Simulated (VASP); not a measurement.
Input of a VASP 6.6.1 run:

POSCAR

```
Li
1.0
    2.8368577295      0.0000000000      0.0000000000
    0.0000000000      2.8368577295      0.0000000000
    0.0000000000      0.0000000000      2.8368577295
Li
1
Direct
    0.0000000000      0.0000000000      0.0000000000
```

Contents of INCAR.step1:

```
PREC     = Accurate       # precision mode
ENCUT    = 520            # plane-wave cutoff, eV
ISMEAR   = -1             # smearing method
SIGMA    = 0.1            # smearing width, eV
LREAL    = False          # projectors in reciprocal space
LASPH    = True           # aspherical terms in the spheres
NELM     = 60             # most SCF steps
NBANDS   = 8              # bands
GGA      = PE             # functional
ALGO     = Normal         # electronic algorithm
EDIFF    = 1E-4           # SCF threshold, eV
LWAVE    = True           # write WAVECAR
LCHARG   = False          # write CHGCAR
```

INCAR.step2

```
PREC     = Accurate       # precision mode
ENCUT    = 520            # plane-wave cutoff, eV
EDIFF    = 1E-6           # SCF threshold, eV
ISMEAR   = -1             # smearing method
SIGMA    = 0.1            # smearing width, eV
LREAL    = False          # projectors in reciprocal space
LASPH    = True           # aspherical terms in the spheres
NELM     = 60             # most SCF steps
ALGO     = Normal         # electronic algorithm
ISIF     = 2              # what is computed and relaxed
LWAVE    = False          # write WAVECAR
LCHARG   = False          # write CHGCAR
METAGGA  = R2SCAN         # meta-GGA
LMIXTAU  = True         
NBANDS   = 8              # bands
ISTART   = 1
```

The input KPOINTS:

```
Automatic mesh
0
Gamma
  13 13 13
```

Potentials or basis: VASP PAW PBE potentials, release 64 (Li_sv).

Launch:

```bash
$ cat potpaw_PBE.64/Li_sv/POTCAR > POTCAR
$ cp INCAR.step1 INCAR
$ mpirun -np 1 vasp_std > vasp.out
$ cp INCAR.step2 INCAR
$ mpirun -np 1 vasp_std > vasp.out
```

**Question.** What does it give for the band gap on the k mesh?

**Answer.** Zero (an odd number of electrons rules out a gap without spin polarisation).

The r2SCAN single point behind this took 39 s (wall time) on one MPI rank of Intel Xeon 8481C. The host was shared with other jobs.
